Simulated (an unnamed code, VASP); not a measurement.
Ni: VASP beside the unnamed code

Contents of INCAR:

```
PREC = Accurate
ENCUT = 600
EDIFF = 1E-7
ISMEAR = -1
SIGMA = 0.05
LREAL = F
LASPH = T
NELM = 200
ALGO = Normal
ISIF = 3
LWAVE = F
LCHARG = F
ISPIN = 2
MAGMOM = 0.8 0.8
LORBIT = 11
LMAXMIX = 4
GGA = CA
IBRION = 2
NSW = 80
EDIFFG = -0.01
GGA_COMPAT = F
NELMIN = 4
```

File KPOINTS:

```
Automatic mesh
0
Gamma
  11 11 11
```

File POSCAR:

```
Ni
1.0
    0.0000000000      2.4534603088      2.4534603088
    2.4534603088      0.0000000000      2.4534603088
    2.4534603088      2.4534603088      0.0000000000
Ni
2
Direct
    0.1250000000      0.1250000000      0.1250000000
    0.8750000000      0.8750000000      0.8750000000
```

Input for the unnamed code:

```yaml
crystal:
  lattice:
    - [0.0, 2.4534603088, 2.4534603088]
    - [2.4534603088, 0.0, 2.4534603088]
    - [2.4534603088, 2.4534603088, 0.0]
  atoms:
    - { symbol: Ni, position: [0.125, 0.125, 0.125], spin: 0.8 }
    - { symbol: Ni, position: [0.875, 0.875, 0.875], spin: 0.8 }
hamiltonian:
  xc: lda
  pseudopotentials:
    kind: paw
    paw:
      Ni: "pseudopotentials/Ni.paw"
basis:
  ecutwfc: 420
  fft_grid_basis: typed
kpoints:
  mp_grid: { grid: [11, 11, 11], shift: [0, 0, 0] }
magnetization:
  spin_polarized: true
scf:
  occupations: { method: fermi_dirac, width: 0.05 }
relax:
  max_steps: 60
  f_tol: 0.01
  cell: {}
```

Alike in both runs: task relaxation of cell and atoms; functional LDA; k mesh 11 × 11 × 11; occupations fermi-dirac, width 0.05 eV; collinear spin.

|  | VASP | unnamed code |
| --- | --- | --- |
| version | VASP 6.6.1 | unnamed code |
| potentials or method | VASP PAW LDA potentials, release 64 (Ni), cutoff 600 eV | plane waves (420 eV) with PAW, scalar-relativistic |
| valence electrons in the cell | 20 | 36 |

|  | VASP | unnamed code | unnamed code less VASP |
| --- | --- | --- | --- |
| net moment per atom (μB) | 0.77 | 0.79 | +0.024 |
| size of the moment on the site where the two differ most (μB) | 0.76 | 0.81 | +0.048 |
| relaxed volume (Å³/atom) | 15.03 | 15.07 | +0.035 |
| relaxed cell length with the largest relative difference (Å) | 3.490 | 3.493 | +0.0027 |

LDA's correlation is that of Perdew and Zunger in VASP and of Perdew and Wang (1992) in the unnamed code. Site moments also hang on the region over which each program counts them. VASP's potentials hold 20 valence electrons a cell and the unnamed code's 36, so a difference there can come from the potentials and not from the codes.

Cost of the runs:

|  | VASP | unnamed code |
| --- | --- | --- |
| wall time | not given | 6.3 s |
| run on | 1 core | 2 threads |
| processor | AMD EPYC 9R45 (Zen 5) | Intel Xeon 6975P-C (Granite Rapids) |
| launch command | `mpirun -np 1 vasp_std > vasp.out` | `dft run input.yaml --threads 2 --pin off --max-ram 5120MiB --backend cpu --events-out ev --progress --plain --runs-dir out` |

Each time is that of a single run on a host shared with other jobs, which can slow it. The unnamed code's time covers its whole relaxation, of 4 steps. The unnamed code was a development build. These times show the scale of the cost.
